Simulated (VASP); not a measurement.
Set up this calculation in VASP 6.6.1, as the native input.

| Property | Result |
| --- | --- |
| Task | single point |
| Functional | LDA |
| Potentials or basis | VASP PAW LDA potentials, release 64 (Pb_d) |
| Cutoff | 500 eV |
| k mesh | 6 × 6 × 6 |
| Occupations | gaussian, width 0.1 eV |
| Spin | no spin polarisation |
| Dipole correction | no |
| Further INCAR settings | ALGO = Normal; EDIFF = 1e-06; NBANDS = 13 |

The structure of Pb lies in POSCAR:

```
Pb
1.0
    0.0000000000      2.4750200000      2.4750200000
    2.4750200000      0.0000000000      2.4750200000
    2.4750200000      2.4750200000      0.0000000000
Pb
1
Direct
    0.0000000000      0.0000000000      0.0000000000
```

One way to write it, as run:

INCAR

```
PREC     = Accurate       # precision mode
ENCUT    = 500            # plane-wave cutoff, eV
EDIFF    = 1E-6           # SCF threshold, eV
ISMEAR   = 0              # smearing method
SIGMA    = 0.1            # smearing width, eV
LREAL    = F              # projectors in reciprocal space
LASPH    = T              # aspherical terms in the spheres
NELM     = 120            # most SCF steps
ALGO     = Normal         # electronic algorithm
ISIF     = 2              # what is computed and relaxed
LWAVE    = F              # write WAVECAR
LCHARG   = F              # write CHGCAR
GGA      = CA             # functional
NBANDS   = 13             # bands
GGA_COMPAT= F
```

KPOINTS

```
Automatic mesh
0
Gamma
  6 6 6
```

Potentials or basis: VASP PAW LDA potentials, release 64 (Pb_d).

The run is started by

```bash
$ cat potpaw_LDA.64/Pb_d/POTCAR > POTCAR
$ mpirun -np 1 vasp_std > vasp.out
```

It gave:

| Property | Result |
| --- | --- |
| Pressure | -1.1 GPa |
| Band gap on the k mesh | zero (bands 7 and 8 overlap by 8.89 eV) |

Caveat: the k points lie up to 0.37 Å⁻¹ apart, too coarse for converged energies and pressures of a metal; spin-orbit coupling is left out, which moves the levels of the heavy elements.

It took 4.9 s on 1 thread of Intel Xeon 8481C, on a shared host, peak memory 0.14 GiB.
